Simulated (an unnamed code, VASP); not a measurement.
## Two plane-wave programs on Mg2SO

```
O S Mg
1.0
     3.62717    0.00000    0.00000
    -1.81359    3.14122    0.00000
     0.00000    0.00000    5.92297
O S Mg
1 1 2
Cartesian
  1.8136 1.0471 -0.0008
  0.0000 2.0941 2.9415
  1.8136 1.0471 3.9694
  0.0000 2.0941 0.4937
```

Alike in both runs: task single point; functional PBE; k mesh 6 × 6 × 4; no spin polarisation.

|  | VASP | unnamed code |
| --- | --- | --- |
| version | VASP 6.6.1 | unnamed code |
| potentials or method | VASP PAW PBE potentials, release 64 (O, S, Mg) | plane waves, PAW |
| plane-wave cutoff (eV) | 600 | 420 |
| occupations | gaussian, width 0.01 eV | fixed |
| valence electrons in the cell | 16 | 32 |

VASP gave:

| Quantity | Value |
| --- | --- |
| gap on the k mesh at the Fermi level (eV) | 1.58 |

Problem. What did the unnamed code give for the same quantities?

Solution. gap on the k mesh at the Fermi level (eV): 1.59.

VASP's potentials hold 16 valence electrons a cell and the unnamed code's 32, so a difference there can come from the potentials and not from the codes.

How long it took:

- unnamed code: 26 s of wall time on 4 threads of an Arm Neoverse V1, started by `dft run input.yaml --threads 4 --pin off --max-ram 3686MiB --backend cpu --events-out ev --progress --plain --runs-dir out`.

Each time is that of a single run on a host shared with other jobs, which can slow it. A time includes anything else that the run computed. The unnamed code was a development build. These times show the scale of the cost.
